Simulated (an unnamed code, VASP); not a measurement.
## One calculation of HfN, two programs

```
Hf N
1.0
     0.00000    2.23384    2.23384
     2.23384    0.00000    2.23384
     2.23384    2.23384    0.00000
Hf N
1 1
Direct
  0.00000 0.00000 0.00000
  0.50000 0.50000 0.50000
```

Alike in both runs: functional LDA; k mesh 12 × 12 × 12; occupations gaussian, width 0.1 eV; no spin polarisation.

The unnamed code relaxed the structure, and its values are those at the end. VASP's run is a single point on that final structure, the one shown.

|  | VASP | unnamed code |
| --- | --- | --- |
| version | VASP 6.6.1 | unnamed code |
| potentials or method | VASP PAW LDA potentials, release 64 (Hf_pv, N), cutoff 600 eV | scalar-relativistic, plane waves, PAW |
| valence electrons in the cell | 15 | 31 |

The unnamed code gave:

```
gap on the k mesh at the Fermi level (eV) : none
pressure (GPa)                            : 0.0
```

Estimate VASP's values.

gap on the k mesh at the Fermi level (eV): none; pressure (GPa): -1.3.

LDA's correlation is that of Perdew and Zunger in VASP and of Perdew and Wang (1992) in the unnamed code. A gap of «none» marks a metal or a gap that the smearing closes. VASP's potentials hold 15 valence electrons a cell and the unnamed code's 31, so a difference there can come from the potentials and not from the codes.

Spin-orbit coupling is off throughout.

Run times:

- unnamed code: 5.3 s of wall time on 4 threads of an Intel Xeon Platinum 8259CL (Skylake/Cascade Lake), started by `dft run input.yaml --threads 4 --pin off --max-ram 10240MiB --backend cpu --events-out ev --progress --plain --runs-dir out`.

Each time is that of a single run on a shared host, so it is rough. The unnamed code's time covers its whole relaxation, of 7 steps. The unnamed code was a development build.
